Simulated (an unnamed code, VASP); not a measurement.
# Sb in VASP and in the unnamed code

INCAR

```
PREC = Accurate
ENCUT = 600
EDIFF = 1E-6
ISMEAR = 0
SIGMA = 0.1
LREAL = F
LASPH = T
NELM = 80
ALGO = Normal
ISIF = 3
LWAVE = F
LCHARG = F
IBRION = 2
NSW = 100
EDIFFG = -0.002
```

File KPOINTS:

```
Automatic mesh
0
Gamma
  20 20 20
```

The input POSCAR:

```
Sb
1.0
    3.0833436100      0.0000000000      0.0000000000
    0.0000000000      3.0833436100      0.0000000000
    0.0000000000      0.0000000000      3.0833436100
Sb
1
Direct
    0.0000000000      0.0000000000      0.0000000000
```

Input for the unnamed code:

```yaml
crystal:
  lattice:
    - [3.08334361, 0.0, 0.0]
    - [0.0, 3.08334361, 0.0]
    - [0.0, 0.0, 3.08334361]
  atoms:
    - { symbol: Sb, position: [0.0, 0.0, 0.0] }
basis:
  ecutwfc: 420
kpoints:
  mp_grid: { grid: [20, 20, 20] }
hamiltonian:
  xc: lda
  pseudopotentials: { kind: paw, paw: { folder: soft_1 } }
scf:
  occupations: { method: gaussian, width: 0.1 }
output:
  forces: true
  stress: true
  eigenvalues: true
relax:
  adjacent_minimum: "off"
  f_tol: 0.002
  max_steps: 80
  cell: { stress_tol: 0.02 }
```

Alike in both runs: task relaxation of cell and atoms; functional LDA; k mesh 20 × 20 × 20; occupations gaussian, width 0.1 eV; no spin polarisation.

```csv
,VASP,unnamed code
version,VASP 6.6.1,unnamed code
potentials or method,"VASP PAW LDA potentials, release 64 (Sb), cutoff 600 eV","scalar-relativistic, plane waves, PAW"
valence electrons in the cell,5,15
```

VASP gave:

```
gap on the k mesh at the Fermi level, each at its own relaxed structure (eV) : none
relaxed volume (Å³/atom)                                                     : 28.20
relaxed cell length with the largest relative difference (Å)                 : 3.044
```

Question: What did the unnamed code give for the same quantities?

Answer: gap on the k mesh at the Fermi level, each at its own relaxed structure (eV): none; relaxed volume (Å³/atom): 28.10; relaxed cell length with the largest relative difference (Å): 3.040.

LDA's correlation is that of Perdew and Zunger in VASP and of Perdew and Wang (1992) in the unnamed code. A gap of «none» marks a metal or a gap that the smearing closes. VASP's potentials hold 5 valence electrons a cell and the unnamed code's 15, so a difference there can come from the potentials and not from the codes.

Spin-orbit coupling is off throughout.

Run times:

- unnamed code: 6.8 s of wall time on 4 threads of an AMD EPYC 7R43 (Zen 3), started by `dft run input.yaml --threads 4 --pin off --max-ram 10240MiB --backend cpu --events-out ev --progress --plain --runs-dir out`.

Each run was timed once on a host shared with other jobs, which can slow it. The unnamed code's time covers its whole relaxation, of 5 steps. The unnamed code was a development build. These times show the scale of the cost.
